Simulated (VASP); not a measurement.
# ZnS (P2_1) in VASP: a series of runs

The runs below take ZnS through single point, with PBEsol.

Everything below comes from runs of VASP 6.6.1. Logs are shortened: lines on timing, memory, paths and dates and some standing lists are left out, and cuts for length are marked.

## 1. The cell of the first run

It takes space group P2_1 (No. 4, monoclinic). The conventional cell has a = 3.781 Å, b = 6.209 Å, c = 3.781 Å, α = 90.00°, β = 120.00°, γ = 90.00°. Within 3.0 Å of Zn (site symmetry 1) lie 4 S at 2.30 to 2.36 Å. S (site symmetry 1) has 4 Zn at 2.30 to 2.36 Å within 3.0 Å.

## 2. Single point, PBEsol (atoms displaced along several vibrational modes)

Input file INCAR:

```
SYSTEM = ZnS
ALGO = Normal
EDIFF = 1E-6
ENCUT = 520
GGA = PS
ISIF = 2
ISMEAR = 0
LASPH = .True.
LCHARG = .False.
LREAL = .False.
LWAVE = .False.
NBANDS = 26
NELM = 100
PREC = Accurate
SIGMA = 0.05
```

Input file KPOINTS:

```
k-points
0
Gamma
  9 9 6
  0 0 0
```

Input file POSCAR:

```
ZnS
1.0
    3.7814465092      0.0000000000      0.0000000000
   -1.8907232546      3.2748287400      0.0000000000
    0.0000000000      0.0000000000      6.2087146531
Zn S
2 2
Direct
    0.2962758216      0.6967445754      0.0054424479
    0.7037241784      0.3032554246      0.5054424479
    0.3643254553      0.6415117609      0.3795575521
    0.6356745447      0.3584882391      0.8795575521
```

Potentials or basis: VASP PAW PBE potentials, release 64 (Zn, S).

Run with:

```sh
> cat potpaw_PBE.64/Zn/POTCAR potpaw_PBE.64/S/POTCAR > POTCAR
> mpirun -np 1 vasp_std > vasp.out
```

OUTCAR:

```text
SYSTEM = ZnS
   EDIFF = 1E-6
   ENCUT = 520
   GGA = PS
   ISIF = 2
   ISMEAR = 0
   LASPH = .True.
   LREAL = .False.
   NELM = 100
   PREC = Accurate

 ion  position               nearest neighbor table
   1  0.296  0.697  0.005-   4 2.30   4 2.30   4 2.35   3 2.36
   2  0.704  0.303  0.505-   3 2.30   3 2.30   3 2.35   4 2.36
   3  0.364  0.642  0.380-   2 2.30   2 2.30   2 2.35   1 2.36
   4  0.636  0.358  0.880-   1 2.30   1 2.30   1 2.35   2 2.36

  LATTYP: Found a hexagonal cell.
 ALAT       =     3.7814465092
 C/A-ratio  =     1.6418887952

  Lattice vectors:

 A1 = (   3.7814465092,   0.0000000000,   0.0000000000)
 A2 = (  -1.8907232546,   3.2748287400,   0.0000000000)
 A3 = (   0.0000000000,   0.0000000000,   6.2087146531)

Analysis of symmetry for initial positions (statically):
=====================================================================
 Subroutine PRICEL returns:
 Original cell was already a primitive cell.

 Routine SETGRP: Setting up the symmetry group for a
 hexagonal supercell.

 Subroutine GETGRP returns: Found  2 space group operations
 (whereof  1 operations were pure point group operations)
 out of a pool of 24 trial point group operations.

The static configuration has the point symmetry C_1 .
 The point group associated with its full space group is C_2 .

Analysis of symmetry for dynamics (positions and initial velocities):
=====================================================================
 Subroutine PRICEL returns:
 Original cell was already a primitive cell.

 Routine SETGRP: Setting up the symmetry group for a
 hexagonal supercell.

 Subroutine GETGRP returns: Found  2 space group operations
 (whereof  1 operations were pure point group operations)
 out of a pool of 24 trial point group operations.

The dynamic configuration has the point symmetry C_1 .
 The point group associated with its full space group is C_2 .

 Subroutine INISYM returns: Found  2 space group operations
 (whereof  1 operations are pure point group operations),
 and found     1 'primitive' translations

----------------------------------------------------------------------------------------

                                     Primitive cell

  volume of cell :      76.8862

[... 83 lines left out ...]
   PREC   = accura    normal or accurate (medium, high low for compatibility)
   ISTART =      0    job   : 0-new  1-cont  2-samecut
   ICHARG =      2    charge: 1-file 2-atom 10-const
   ISPIN  =      1    spin polarized calculation?
   LNONCOLLINEAR =      F non collinear calculations
   LSORBIT =      F    spin-orbit coupling
   LASPH  =      T    aspherical Exc in radial PAW
   ENCUT  =  520.0 eV  38.22 Ry    6.18 a.u.   7.03  7.03 11.54*2*pi/ulx,y,z
   NELM   =    100;   NELMIN=  2; NELMDL= -5     # of ELM steps
   EDIFF  = 0.1E-05   stopping-criterion for ELM
   LREAL  =      F    real-space projection
   EDIFFG = 0.1E-04   stopping-criterion for IOM
   NSW    =      0    number of steps for IOM
   IBRION =     -1    ionic relax: 0-MD 1-quasi-New 2-CG
   NFREE  =      0    steps in history (QN), initial steepest desc. (CG)
   ISIF   =      2    stress and relaxation
   ISYM   =      2    0-nonsym 1-usesym 2-fastsym
   POTIM  = 0.5000    time-step for ionic-motion
   TEBEG  =    0.0;   TEEND  =   0.0 temperature during run
   PSTRESS=    0.0 pullay stress
   NELECT =      36.0000    total number of electrons
   NUPDOWN=      -1.0000    fix difference up-down
   EMIN   =  10.00;   EMAX   =-10.00  energy-range for DOS
   EFERMI =   0.00;   METHOD = LEGACY
   ISMEAR =     0;   SIGMA  =   0.05  broadening in eV -4-tet -1-fermi 0-gaus
   EFERMI_NEDOS =   21; number of points for ismear=-14 and -15
   IALGO  =     38    algorithm
   IMIX   =      4    mixing-type and parameters
     AMIX     =   0.40;   BMIX     =  1.00
     AMIX_MAG =   1.60;   BMIX_MAG =  1.00
  volume/ion in A,a.u.               =      19.22       129.71
  Fermi-wavevector in a.u.,A,eV,Ry     =   1.271236  2.402288 21.987579  1.616041
  Thomas-Fermi vector in A             =   2.404180
   LORBIT       =      0    0 simple, 1 ext, 2 COOP (PROOUT), +10 PAW based schemes
   GGA     = PS    functional components
   LHFCALC =     F    Hartree Fock is set to
   AEXX    =    0.0000 exact exchange contribution
   IVDW    =     0    specifies the selected vdW correction
   LEPSILON=     F    determine dielectric tensor
   LRPA    =     F    only Hartree local field effects (RPA)
 non-spin polarized calculation
 Gauss-broadening in eV      SIGMA  =   0.05
  energy-cutoff  :      520.00
  volume of cell :       76.89
 maximum number of plane-waves:      2087
   NGX = 15   NGY = 15   NGZ = 23

 number of electron      36.0000008 magnetization

 Free energy of the ion-electron system (eV)
  ---------------------------------------------------
  ext. energy  EPLUGINS =         0.00000000
  ---------------------------------------------------
  free energy    TOTEN  =       -15.09141768 eV

  energy without entropy =      -15.09141768  energy(sigma->0) =      -15.09141768

 E-fermi :   2.5512     XC(G=0):  -9.9805

 val. band max:        2.2771848561   @ k =   0.0000   0.0000   0.0000
 cond. band min:       4.3732573709   @ k =   0.0000   0.0000   0.0000
 fundamental gap:      2.0960725148
 Fermi energy:         2.5512318158

 k-point     1 :       0.0000    0.0000    0.0000
  band No.  band energies     occupation
      1     -11.0668      2.00000
      2     -10.0575      2.00000
      3      -4.2411      2.00000
      4      -4.2165      2.00000
      5      -4.1351      2.00000
      6      -4.0890      2.00000
[... 685 lines left out ...]
     25      11.2740      0.00000
     26      11.8435      0.00000

 [... further k-points ...]
[... 5 lines left out ...]
  --------------------------------------------------------------------------------------
  -------------------------------------------------------------------------------------
  Total        0.0969614      0.0280861     -0.4371971     -0.1060076      0.0000000      0.0000000
  in kB        2.0205114      0.5852668     -9.1104447     -2.2090185      0.0000000      0.0000000
  external PRESSURE =      -2.1682222 kB  Pullay stress =       0.0000000 kB

 VOLUME and BASIS-vectors are now :
 -----------------------------------------------------------------------------
  energy-cutoff  :      520.00
  volume of cell :       76.89
      direct lattice vectors                 reciprocal lattice vectors
     3.781446509  0.000000000  0.000000000     0.264449067  0.152679740  0.000000000
    -1.890723255  3.274828740  0.000000000     0.000000000  0.305359480  0.000000000
     0.000000000  0.000000000  6.208714653     0.000000000  0.000000000  0.161063933

 POSITION                                       TOTAL-FORCE (eV/Angst)
 -----------------------------------------------------------------------------------
     -0.19700      2.28172      0.03379         0.217368     -0.101653      0.121238
      2.08772      0.99311      3.13815        -0.217368      0.101653      0.121238
      0.16476      2.10084      2.35656        -0.126998      0.067951     -0.121238
      1.72597      1.17399      5.46092         0.126998     -0.067951     -0.121238
 -----------------------------------------------------------------------------------
    total drift:                               -0.000000      0.000000     -0.000106

  FREE ENERGIE OF THE ION-ELECTRON SYSTEM (eV)
  ---------------------------------------------------
  free  energy   TOTEN  =       -15.0914176774 eV

  energy  without entropy=      -15.0914176774  energy(sigma->0) =      -15.09141768
```

stdout:

```text
POSCAR found type information on POSCAR ZnS
 POSCAR found :  2 types and       4 ions
 scaLAPACK will be used
 -----------------------------------------------------------------------------
|                                                                             |
|                                                                             |
|     You enforced a specific xc type in the INCAR file but a different       |
|     I HOPE YOU KNOW WHAT YOU ARE DOING!                                     |
|                                                                             |
 -----------------------------------------------------------------------------

 LDA part: xc-table for (Slater+PW92), standard interpolation
 POSCAR, INCAR and KPOINTS ok, starting setup
 FFT: planning ... GRIDC
 FFT: planning ... GRID_SOFT
 FFT: planning ... GRID
 WAVECAR not read
 entering main loop
```

Wall time 7 min (1 thread of Intel Xeon 8259CL, shared host); peak memory 0.38 GiB.

What came out:

| Item | Value |
| --- | --- |
| Free energy | -15.0914 eV |
| Pressure | -0.2 GPa |
| Largest force | 0.269 eV/Å |
| Band gap on the k mesh | 2.10 eV |

Forces in eV/Å, atoms in the order of the input:
```
Zn   0.217 -0.102  0.121
Zn  -0.217  0.102  0.121
S   -0.127  0.068 -0.121
S    0.127 -0.068 -0.121
```

Stress tensor (GPa, compression positive):
```
 0.20 -0.22  0.00
-0.22  0.06  0.00
 0.00  0.00 -0.91
```

Caveat: the cell differs from its parent crystal (atoms displaced along several vibrational modes); the PAW data sets were made with another functional, which shifts forces and pressure a little.

## 3. Single point, PBEsol (atoms displaced along several vibrational modes)

Input file INCAR:

```
SYSTEM = ZnS
PREC = Accurate
ENCUT = 520
EDIFF = 1E-6
ISMEAR = 0
SIGMA = 0.05
LREAL = .False.
LASPH = .True.
NELM = 80
ALGO = Normal
ISIF = 2
LWAVE = .False.
LCHARG = .True.
GGA = PS
LELF = .True.
LVHAR = .True.
NBANDS = 26
```

Input file KPOINTS:

```
regular mesh
0
Gamma
  9 9 6
  0 0 0
```

Input file POSCAR:

```
ZnS
1.0
    3.7814465092      0.0000000000      0.0000000000
   -1.8907232546      3.2748287400      0.0000000000
    0.0000000000      0.0000000000      6.2087146531
Zn S
2 2
Direct
    0.2661979128      0.6365887579      0.0054424479
    0.7338020872      0.3634112421      0.5054424479
    0.3894803611      0.6918215724      0.3795575521
    0.6105196389      0.3081784276      0.8795575521
```

Potentials or basis: VASP PAW PBE potentials, release 64 (Zn, S).

Run with:

```sh
> cat potpaw_PBE.64/Zn/POTCAR potpaw_PBE.64/S/POTCAR > POTCAR
> mpirun -np 1 vasp_std > vasp.out
```

It took 7.3 min on 1 thread of Intel Xeon 8259CL, shared host; peak memory 0.38 GiB.

Results (log left out):

```
Free energy            : -15.0872 eV
Pressure               : -0.2 GPa
Largest force          : 0.325 eV/Å
Band gap on the k mesh : 2.01 eV
```

Forces on the atoms (eV/Å):
```
Zn   0.268  0.143  0.115
Zn  -0.268 -0.143  0.115
S   -0.090 -0.040 -0.115
S    0.090  0.040 -0.115
```

Stress tensor (GPa, compression positive):
```
-0.18 -0.52  0.00
-0.52  0.41  0.00
 0.00  0.00 -0.88
```

Levels at points of the mesh, in eV from the valence-band top:
```
           k point  band 16  band 17  band 18  band 19  band 20  band 21
(0.00, 0.00, 0.00)    -0.24    -0.12     0.00     2.01     2.99     5.77
(0.00, 0.00, 0.50)    -0.62    -0.50    -0.50     3.40     3.40     6.28
```

Caveat: the cell differs from its parent crystal (atoms displaced along several vibrational modes); the PAW data sets were made with another functional, which shifts forces and pressure a little.
